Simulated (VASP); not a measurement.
Set up this calculation in VASP 6.6.1, as the native input.

| Quantity | Value |
| --- | --- |
| Task | single point |
| Functional | PBE |
| Potentials or basis | VASP PAW PBE potentials, release 64 (Sr_sv, Te) |
| Cutoff | 400 eV |
| k mesh | 2 × 2 × 2 |
| Occupations | fermi-dirac, width 0.052 eV |
| Spin | no spin polarisation |
| Dipole correction | no |
| Further INCAR settings | ALGO = Normal; EDIFF = 1e-06; NBANDS = 78 |

The structure of SrTe lies in POSCAR:

```
SrTe
1.0
    0.0000000000      6.7055164041      6.7055164041
    6.7055164041      0.0000000000      6.7055164041
    6.7055164041      6.7055164041      0.0000000000
Sr Te
8 8
Direct
    0.0076103013     -0.0092389603      0.0153671983
   -0.0162746601     -0.0024681171      0.5110978474
    0.0209203127      0.4924468603     -0.0043582773
    0.0051555313      0.5083759840      0.4914903344
    0.5077359140      0.0014582769     -0.0100971343
    0.5079939105     -0.0173510127      0.5186520009
    0.4850413158      0.5076486724     -0.0035532685
    0.5137439524      0.4983405153      0.4832935012
    0.2379526652      0.2547979003      0.2499671016
    0.2412257166      0.2602461757      0.7434364036
    0.2425831811      0.7546123512      0.2567052851
    0.2497847144      0.7362424014      0.7534929744
    0.7508019065      0.2740527931      0.2423478524
    0.7429404687      0.2544244764      0.7629869486
    0.7655102442      0.7314396393      0.2494324671
    0.7472775694      0.7484589847      0.7403317956
```

The input as run:

INCAR

```
  ALGO = Normal
  EDIFF = 1E-6
  ENCUT = 400
  GGA = PE
  GGA_COMPAT = False
  ISIF = 2
  ISMEAR = -1
  LASPH = True
  LCHARG = False
  LREAL = False
  LWAVE = False
  NBANDS = 78
  NELM = 120
  PREC = Accurate
  SIGMA = 0.052
```

KPOINTS

```
k-points
0
Gamma
  2 2 2
```

Potentials or basis: VASP PAW PBE potentials, release 64 (Sr_sv, Te).

The run is started by

```sh
$ cat potpaw_PBE.64/Sr_sv/POTCAR potpaw_PBE.64/Te/POTCAR > POTCAR
$ mpirun -np 1 vasp_std > vasp.out
```

It gave:

The pressure is 0.8 GPa. The largest force is 1.006 eV/Å. The band gap on the k mesh is 1.73 eV.

Caveat: spin-orbit coupling is left out, which moves the levels of the heavy elements; forces of over 1 eV/Å act on the atoms, so gaps and moduli don't describe the material at rest.

It took 8.8 min on 1 thread of Intel(R) Xeon(R) Platinum 8259CL CPU @ 2.50GHz (Skylake/Cascade Lake) (shared host), peak memory 0.67 GiB.
